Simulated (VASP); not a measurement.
# Hf in VASP: single point with PBEsol+D3(BJ)

Aim: the single point of Hf with PBEsol+D3(BJ).

All numbers are computed with VASP 6.6.1; they aren't measurements. Logs are shortened: lines on timing, memory, paths and dates and some standing lists are left out, and cuts for length are marked.

## 1. The cell of the first run

The cell holds a slab with vacuum, 3 atoms: a = 3.240 Å, b = 3.240 Å, c = 25.190 Å, α = 90.00°, β = 90.00°, γ = 120.00°.

## 2. Single point, PBEsol+D3(BJ)

Contents of INCAR:

```
ALGO = Normal
DIPOL = 0.5 0.5 0.371
EDIFF = 1E-6
ENCUT = 400
GGA = PS
GGA_COMPAT = F
IDIPOL = 3
ISIF = 2
ISMEAR = 1
IVDW = 12
LASPH = T
LCHARG = F
LDIPOL = T
LREAL = F
LWAVE = F
NBANDS = 22
NELM = 120
NELMDL = -8
PREC = Accurate
SIGMA = 0.1
```

Contents of KPOINTS:

```
k-points
0
Gamma
  12 12 1
```

Contents of POSCAR:

```
Hf
1.0
    3.2404358122      0.0000000000      0.0000000000
   -1.6202179061      2.8062997327      0.0000000000
    0.0000000000      0.0000000000     25.1902564754
Hf
3
Direct
    0.6666666667      0.3333333333      0.2778852215
    0.3333333333      0.6666666667      0.3700325865
    0.6666666667      0.3333333333      0.4655477903
```

Potentials or basis: VASP PAW PBE potentials, release 64 (Hf_pv).

The run is started by

```sh
cat potpaw_PBE.64/Hf_pv/POTCAR > POTCAR
mpirun -np 1 vasp_std > vasp.out
```

OUTCAR:

```text
EDIFF = 1E-6
   ENCUT = 400
   GGA = PS
   ISIF = 2
   ISMEAR = 1
   IVDW = 12
   LASPH = T
   LREAL = F
   NELM = 120
   NELMDL = -8
   PREC = Accurate
 IVDW          = 12

 ion  position               nearest neighbor table
   1  0.667  0.333  0.278-   2 2.98   2 2.98   2 2.98
   2  0.333  0.667  0.370-   1 2.98   1 2.98   1 2.98   3 3.05   3 3.05   3 3.05
   3  0.667  0.333  0.466-   2 3.05   2 3.05   2 3.05

  LATTYP: Found a hexagonal cell.
 ALAT       =     3.2404358122
 C/A-ratio  =     7.7737248738

  Lattice vectors:

 A1 = (   3.2404358122,   0.0000000000,   0.0000000000)
 A2 = (  -1.6202179061,   2.8062997327,   0.0000000000)
 A3 = (   0.0000000000,   0.0000000000,  25.1902564754)

Analysis of symmetry for initial positions (statically):
=====================================================================
 Subroutine PRICEL returns:
 Original cell was already a primitive cell.

 Routine SETGRP: Setting up the symmetry group for a
 hexagonal supercell.

 Subroutine GETGRP returns: Found  6 space group operations
 (whereof  6 operations were pure point group operations)
 out of a pool of 24 trial point group operations.

The static configuration has the point symmetry C_3v.

Analysis of symmetry for dynamics (positions and initial velocities):
=====================================================================
 Subroutine PRICEL returns:
 Original cell was already a primitive cell.

 Routine SETGRP: Setting up the symmetry group for a
 hexagonal supercell.

 Subroutine GETGRP returns: Found  6 space group operations
 (whereof  6 operations were pure point group operations)
 out of a pool of 24 trial point group operations.

The dynamic configuration has the point symmetry C_3v.

 Subroutine INISYM returns: Found  6 space group operations
 (whereof  6 operations are pure point group operations),
 and found     1 'primitive' translations

----------------------------------------------------------------------------------------

                                     Primitive cell

  volume of cell :     229.0710

  direct lattice vectors                    reciprocal lattice vectors
     3.240435812  0.000000000  0.000000000     0.308600465  0.178170562  0.000000000
    -1.620217906  2.806299733  0.000000000     0.000000000  0.356341124  0.000000000
     0.000000000  0.000000000 25.190256475     0.000000000  0.000000000  0.039697889

  length of vectors
     3.240435812  3.240435812 25.190256475     0.356341124  0.356341124  0.039697889

  position of ions in fractional coordinates (direct lattice)
     0.666666667  0.333333333  0.277885222
     0.333333333  0.666666667  0.370032587
     0.666666667  0.333333333  0.465547790

  ion indices of the primitive-cell ions
   primitive index   ion index
                 1           1
                 2           2
                 3           3

----------------------------------------------------------------------------------------

 KPOINTS: k-points

Automatic generation of k-mesh.
 Grid dimensions read from file:
 generate k-points for:   12   12    1

 Generating k-lattice:

  Cartesian coordinates                     Fractional coordinates (reciprocal lattice)
     0.025716705  0.014847547  0.000000000     0.083333333  0.000000000  0.000000000
     0.000000000  0.029695094  0.000000000     0.000000000  0.083333333  0.000000000
     0.000000000  0.000000000  0.039697889     0.000000000  0.000000000  1.000000000

  Length of vectors
     0.029695094  0.029695094  0.039697889

  Shift w.r.t. Gamma in fractional coordinates (k-lattice)
     0.000000000  0.000000000  0.000000000

 Subroutine IBZKPT returns following result:
 ===========================================

 Found     19 irreducible k-points:

 Following reciprocal coordinates:
            Coordinates               Weight
  0.000000  0.000000  0.000000      1.000000
  0.083333  0.000000  0.000000      6.000000
  0.166667  0.000000  0.000000      6.000000
  0.250000  0.000000  0.000000      6.000000
  0.333333  0.000000  0.000000      6.000000
  0.416667 -0.000000  0.000000      6.000000
[... 11 lines left out ...]
  0.333333  0.250000  0.000000     12.000000
  0.333333  0.333333  0.000000      2.000000
   k-points           NKPTS =     19   k-points in BZ     NKDIM =     19   number of bands    NBANDS=     22
   number of dos      NEDOS =    301   number of ions     NIONS =      3
   total plane-waves  NPLWV =  96768
   dimension x,y,z NGX =    24 NGY =   24 NGZ =  168
   dimension x,y,z NGXF=    48 NGYF=   48 NGZF=  336
   ions per type =               3
   NGX,Y,Z   is equivalent  to a cutoff of  12.31, 12.31, 11.09 a.u.
   NGXF,Y,Z  is equivalent  to a cutoff of  24.63, 24.63, 22.17 a.u.
 SYSTEM =  unknown system
   PREC   = accura    normal or accurate (medium, high low for compatibility)
   ISTART =      0    job   : 0-new  1-cont  2-samecut
   ICHARG =      2    charge: 1-file 2-atom 10-const
   ISPIN  =      1    spin polarized calculation?
   LNONCOLLINEAR =      F non collinear calculations
   LSORBIT =      F    spin-orbit coupling
   LASPH  =      T    aspherical Exc in radial PAW
   ENCUT  =  400.0 eV  29.40 Ry    5.42 a.u.   5.28  5.28 41.08*2*pi/ulx,y,z
   NELM   =    120;   NELMIN=  2; NELMDL= -8     # of ELM steps
   EDIFF  = 0.1E-05   stopping-criterion for ELM
   LREAL  =      F    real-space projection
   EDIFFG = 0.1E-04   stopping-criterion for IOM
   NSW    =      0    number of steps for IOM
   IBRION =     -1    ionic relax: 0-MD 1-quasi-New 2-CG
   NFREE  =      0    steps in history (QN), initial steepest desc. (CG)
   ISIF   =      2    stress and relaxation
   ISYM   =      2    0-nonsym 1-usesym 2-fastsym
   POTIM  = 0.5000    time-step for ionic-motion
   TEBEG  =    0.0;   TEEND  =   0.0 temperature during run
   PSTRESS=    0.0 pullay stress
   NELECT =      30.0000    total number of electrons
   NUPDOWN=      -1.0000    fix difference up-down
   EMIN   =  10.00;   EMAX   =-10.00  energy-range for DOS
   EFERMI =   0.00;   METHOD = LEGACY
   ISMEAR =     1;   SIGMA  =   0.10  broadening in eV -4-tet -1-fermi 0-gaus
   EFERMI_NEDOS =   21; number of points for ismear=-14 and -15
   IALGO  =     38    algorithm
   IMIX   =      4    mixing-type and parameters
     AMIX     =   0.40;   BMIX     =  1.00
     AMIX_MAG =   1.60;   BMIX_MAG =  1.00
  volume/ion in A,a.u.               =      76.36       515.28
  Fermi-wavevector in a.u.,A,eV,Ry     =   0.831365  1.571053  9.403915  0.691168
  Thomas-Fermi vector in A             =   1.944240
   LORBIT       =      0    0 simple, 1 ext, 2 COOP (PROOUT), +10 PAW based schemes
   GGA     = PS    functional components
   LHFCALC =     F    Hartree Fock is set to
   AEXX    =    0.0000 exact exchange contribution
   IVDW    =    12    specifies the selected vdW correction
   LEPSILON=     F    determine dielectric tensor
   LRPA    =     F    only Hartree local field effects (RPA)
 non-spin polarized calculation
 Methfessel and Paxton  Order N= 1 SIGMA  =   0.10
  energy-cutoff  :      400.00
  volume of cell :      229.07
 maximum number of plane-waves:      4184
 NGX is ok and might be reduce to    24

 dipolmoment           0.000000      0.000000      0.005114 electrons x Angstroem

 number of electron      30.0000002 magnetization

 dipolmoment           0.000000      0.000000     -0.000869 electrons x Angstroem

 Free energy of the ion-electron system (eV)
  ---------------------------------------------------
  ext. energy  EPLUGINS =         0.00000000
  ---------------------------------------------------
  free energy    TOTEN  =       -29.23948499 eV

  energy without entropy =      -29.23846878  energy(sigma->0) =      -29.23914625

 E-fermi :  -1.5005     XC(G=0):  -4.1770

 val. band max:       -1.5504968392   @ k =   0.3333   0.3333   0.0000
 cond. band min:      -1.4908069914   @ k =   0.0000   0.0000   0.0000
 fundamental gap:      0.0596898478
 Fermi energy:        -1.5005175550

 k-point     1 :       0.0000    0.0000    0.0000
  band No.  band energies     occupation
      1     -32.5869      2.00000
      2     -32.4136      2.00000
      3     -31.9979      2.00000
      4     -31.9979      2.00000
      5     -31.9489      2.00000
      6     -31.9489      2.00000
[... 14 lines left out ...]
     21       0.1735     -0.00000
     22       0.3565     -0.00000

 k-point     2 :       0.0833    0.0000    0.0000
  band No.  band energies     occupation
      1     -32.5752      2.00000
      2     -32.4134      2.00000
      3     -32.0333      2.00000
      4     -32.0063      2.00000
      5     -31.9877      2.00000
      6     -31.9575      2.00000
[... 14 lines left out ...]
     21       0.3335     -0.00000
     22       0.5364      0.00000

 k-point     3 :       0.1667    0.0000    0.0000
  band No.  band energies     occupation
      1     -32.5431      2.00000
      2     -32.4147      2.00000
      3     -32.1288      2.00000
      4     -32.0869      2.00000
      5     -32.0291      2.00000
      6     -31.9806      2.00000
[... 14 lines left out ...]
     21       0.5867      0.00000
     22       0.7995      0.00000

 k-point     4 :       0.2500    0.0000    0.0000
  band No.  band energies     occupation
      1     -32.5011      2.00000
      2     -32.4214      2.00000
      3     -32.2528      2.00000
      4     -32.2131      2.00000
      5     -32.0602      2.00000
      6     -32.0118      2.00000
[... 14 lines left out ...]
     21       0.7997      0.00000
     22       1.1604      0.00000

 k-point     5 :       0.3333    0.0000    0.0000
  band No.  band energies     occupation
      1     -32.4749      2.00000
      2     -32.4407      2.00000
      3     -32.3546      2.00000
      4     -32.3283      2.00000
      5     -32.0912      2.00000
      6     -32.0426      2.00000
[... 14 lines left out ...]
     21       1.3349      0.00000
     22       1.4347      0.00000

 k-point     6 :       0.4167   -0.0000    0.0000
  band No.  band energies     occupation
      1     -32.5070      2.00000
      2     -32.4739      2.00000
      3     -32.4098      2.00000
      4     -32.3606      2.00000
      5     -32.1139      2.00000
      6     -32.0649      2.00000
[... 14 lines left out ...]
     21       1.7814      0.00000
     22       1.8916      0.00000

 k-point     7 :       0.5000    0.0000    0.0000
  band No.  band energies     occupation
      1     -32.5322      2.00000
      2     -32.4923      2.00000
      3     -32.4284      2.00000
      4     -32.3546      2.00000
      5     -32.1221      2.00000
      6     -32.0730      2.00000
[... 199 lines left out ...]
      6     -32.1486      2.00000
[... 14 lines left out ...]
     21       1.7769      0.00000
     22       2.0624      0.00000

 k-point    16 :       0.4167    0.1667    0.0000
  band No.  band energies     occupation
      1     -32.4875      2.00000
      2     -32.4639      2.00000
      3     -32.4097      2.00000
      4     -32.3438      2.00000
      5     -32.2019      2.00000
      6     -32.1631      2.00000
[... 14 lines left out ...]
     21       2.0597      0.00000
     22       2.3840      0.00000

 k-point    17 :       0.2500    0.2500    0.0000
  band No.  band energies     occupation
      1     -32.4503      2.00000
      2     -32.4399      2.00000
      3     -32.3783      2.00000
      4     -32.3410      2.00000
      5     -32.2174      2.00000
      6     -32.1825      2.00000
[... 14 lines left out ...]
     21       1.6916      0.00000
     22       1.8712      0.00000

 k-point    18 :       0.3333    0.2500    0.0000
  band No.  band energies     occupation
      1     -32.4462      2.00000
      2     -32.4398      2.00000
      3     -32.3812      2.00000
      4     -32.3361      2.00000
      5     -32.2675      2.00000
      6     -32.2354      2.00000
[... 14 lines left out ...]
     21       2.1388      0.00000
     22       2.2765      0.00000

 k-point    19 :       0.3333    0.3333    0.0000
  band No.  band energies     occupation
      1     -32.4411      2.00000
      2     -32.4012      2.00000
      3     -32.3553      2.00000
      4     -32.3318      2.00000
      5     -32.3100      2.00000
      6     -32.3017      2.00000
[... 14 lines left out ...]
     21       2.2653      0.00000
     22       2.4301      0.00000

------------------------ aborting loop because EDIFF is reached ----------------------------------------

 vacuum level on the upper side and lower side of the slab       (xc-potential included)        -0.016         0.001

 Edisp (eV)   -0.91905

 E8    (eV) :    -0.7109

  FORCE on cell =-STRESS in cart. coord.  units (eV):
  Direction    XX          YY          ZZ          XY          YZ          ZX
  --------------------------------------------------------------------------------------
  -------------------------------------------------------------------------------------
  Total      -5.19752    -5.19752    -0.46629    -0.00000    -0.00000    -0.00000
  in kB     -36.35267   -36.35267    -3.26137    -0.00000    -0.00000    -0.00000
  external pressure =      -25.32 kB  Pullay stress =        0.00 kB

 VOLUME and BASIS-vectors are now :
 -----------------------------------------------------------------------------
  energy-cutoff  :      400.00
  volume of cell :      229.07
      direct lattice vectors                 reciprocal lattice vectors
     3.240435812  0.000000000  0.000000000     0.308600465  0.178170562  0.000000000
    -1.620217906  2.806299733  0.000000000     0.000000000  0.356341124  0.000000000
     0.000000000  0.000000000 25.190256475     0.000000000  0.000000000  0.039697889

 POSITION                                       TOTAL-FORCE (eV/Angst)
 -----------------------------------------------------------------------------------
      1.62022      0.93543      7.00000        -0.000000     -0.000000     -0.096453
     -0.00000      1.87087      9.32122         0.000000      0.000000      0.373378
      1.62022      0.93543     11.72727         0.000000     -0.000000     -0.276924
 -----------------------------------------------------------------------------------
    total drift:                               -0.000000      0.000000     -0.009707

  FREE ENERGIE OF THE ION-ELECTRON SYSTEM (eV)
  ---------------------------------------------------
  free  energy   TOTEN  =       -30.1585336111 eV

  energy  without entropy=      -30.1575174056  energy(sigma->0) =      -30.15819488

 vacuum level on the upper side and lower side of the slab         2.718         2.740
```

It took 3.9 min on 1 thread of Intel Xeon 8481C, shared host; peak memory 0.31 GiB.

What came out:

```yaml
Free_energy: -30.1585 eV
Largest_force: 0.373 eV/Å
Band_gap_on_the_k_mesh: zero (bands 15 and 16 overlap by 1.32 eV)
Dispersion_energy_per_atom: -0.306 eV
```

Forces in eV/Å, atoms in the order of the input:
```
Hf   0.000  0.000 -0.096
Hf   0.000  0.000  0.373
Hf   0.000  0.000 -0.277
```

Levels at points of the mesh, in eV from the Fermi level:
| k point | band 12 | band 13 | band 14 | band 15 | band 16 | band 17 | band 18 | band 19 |
| --- | --- | --- | --- | --- | --- | --- | --- | --- |
| (0.00, 0.00, 0.00) | -3.79 | -0.16 | 0.01 | 0.97 | 0.97 | 1.00 | 1.00 | 1.14 |
| (0.50, 0.00, 0.00) | -2.60 | -1.28 | -1.18 | 0.17 | 0.66 | 1.01 | 1.41 | 1.76 |

Caveat: the PAW data sets were made with another functional, which shifts forces and pressure a little; spin-orbit coupling is left out, which moves the levels of the heavy elements.

The gap in the log of VASP goes by the Fermi energy; the results here count the filled bands.